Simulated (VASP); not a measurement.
Input of a VASP 6.6.1 run:

File INCAR:

```
SYSTEM = La
PREC = Accurate
ENCUT = 520
EDIFF = 1E-6
ISMEAR = -1
SIGMA = 0.1
LREAL = .False.
LASPH = .True.
NELM = 80
ALGO = Normal
ISIF = 2
LWAVE = .False.
LCHARG = .True.
GGA = CA
LELF = .True.
LVHAR = .True.
NBANDS = 24
```

Contents of KPOINTS:

```
regular mesh
0
Gamma
  7 7 10
  0 0 0
```

Contents of POSCAR:

```
La
1.0
    5.8035866676      0.0000000000      0.0000000000
   -2.9017933338      5.0260534872      0.0000000000
    0.0000000000      0.0000000000      3.4769271510
La
3
Direct
    1.0000000000      1.0000000000      0.0000000000
    0.3333333333      0.6666666667      0.5000000000
    0.6666666667      0.3333333333      0.5000000000
```

Potentials or basis: VASP PAW LDA potentials, release 64 (La).

Command:

```bash
$ cat potpaw_LDA.64/La/POTCAR > POTCAR
$ mpirun -np 1 vasp_std > vasp.out
```

(1) Estimate the band gap on the k mesh.

(2) Estimate the pressure.

Results:

(1) zero (an odd number of electrons rules out a gap without spin polarisation).

(2) -1.2 GPa.

Caveat: spin-orbit coupling is left out, which moves the levels of the heavy elements.

The LDA single point behind this (3 atoms in its input) took 4.3 min of wall time on one MPI rank of Intel Xeon 8259CL. The host was shared with other jobs, which can slow a run.
